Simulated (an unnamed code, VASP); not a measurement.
## Two plane-wave programs on ZnO

```
Zn O
1.0
     1.45837    0.84199    5.30035
    -1.45837    0.84199    5.30035
     0.00000   -1.68398    5.30035
Zn O
2 2
Direct
  0.18997 0.18997 0.18997
  0.81003 0.81003 0.81003
  0.50000 0.50000 0.50000
  0.00000 0.00000 0.00000
```

Alike in both runs: task relaxation of cell and atoms; functional PBE; k mesh 6 × 6 × 6; occupations gaussian, width 0.1 eV; collinear spin.

|  | VASP | unnamed code |
| --- | --- | --- |
| version | VASP 6.6.1 | unnamed code |
| potentials or method | VASP PAW PBE potentials, release 64 (Zn, O) | scalar-relativistic, plane waves, PAW |
| plane-wave cutoff (eV) | 600 | 420 |
| valence electrons in the cell | 36 | 36 |

```csv
,VASP,unnamed code,unnamed code less VASP
"gap on the k mesh at the Fermi level, each at its own relaxed structure (eV)",0.69,0.75,+0.058
net moment per atom (μB),0.00,0.00,0.000
relaxed volume (Å³/atom),10.21,10.14,-0.061
relaxed length of the cell vector where the two differ most in proportion (Å),5.299,5.303,+0.0041
```

The unnamed code's warnings: seeded moment not kept.

Cost of the runs:

- unnamed code: 110 s of wall time on 1 thread of an Intel Xeon at 2.5 GHz (Skylake/Cascade Lake), started by `dft run input.yaml --threads 1 --pin off --max-ram 2560MiB --backend cpu --events-out ev --progress --plain --runs-dir out`.

Each time is that of a single run on a shared host, so it is rough. The unnamed code's time covers its whole relaxation, of 11 steps. The unnamed code was a development build. These times show the scale of the cost.
